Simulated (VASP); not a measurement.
Here is a VASP 6.6.1 calculation.

File INCAR:

```
SYSTEM = Ag
PREC = Accurate
ENCUT = 520
EDIFF = 1E-6
ISMEAR = 0
SIGMA = 0.1
LREAL = .False.
LASPH = .True.
NELM = 60
ALGO = Fast
ISIF = 2
LWAVE = .False.
LCHARG = .False.
GGA = PE
NBANDS = 30
```

File KPOINTS:

```
regular mesh
0
Gamma
  18 18 6
  0 0 0
```

The input POSCAR:

```
Ag
1.0
    2.9342087356      0.0000000000      0.0000000000
   -1.4671043678      2.5410993050      0.0000000000
    0.0000000000      0.0000000000      9.5801178752
Ag
4
Direct
    0.0000000000      0.0000000000      0.0000000000
    0.3333333333      0.6666666667      0.2500000000
    0.0000000000      0.0000000000      0.5000000000
    0.6666666667      0.3333333333      0.7500000000
```

Potentials or basis: VASP PAW PBE potentials, release 64 (Ag).

Launch:

```console
$ cat potpaw_PBE.64/Ag/POTCAR > POTCAR
$ mpirun -np 1 vasp_std > vasp.out
```

Question: Estimate the band gap on the k mesh.

Answer: Zero (bands 22 and 23 overlap by 6.41 eV).

Question: Estimate the pressure.

Answer: -0.1 GPa.

Timing: the PBE single point behind this (4 atoms in its input) took 3 min of wall time on one MPI rank of AMD EPYC 9R45 (Zen 5). The host was shared with other jobs.
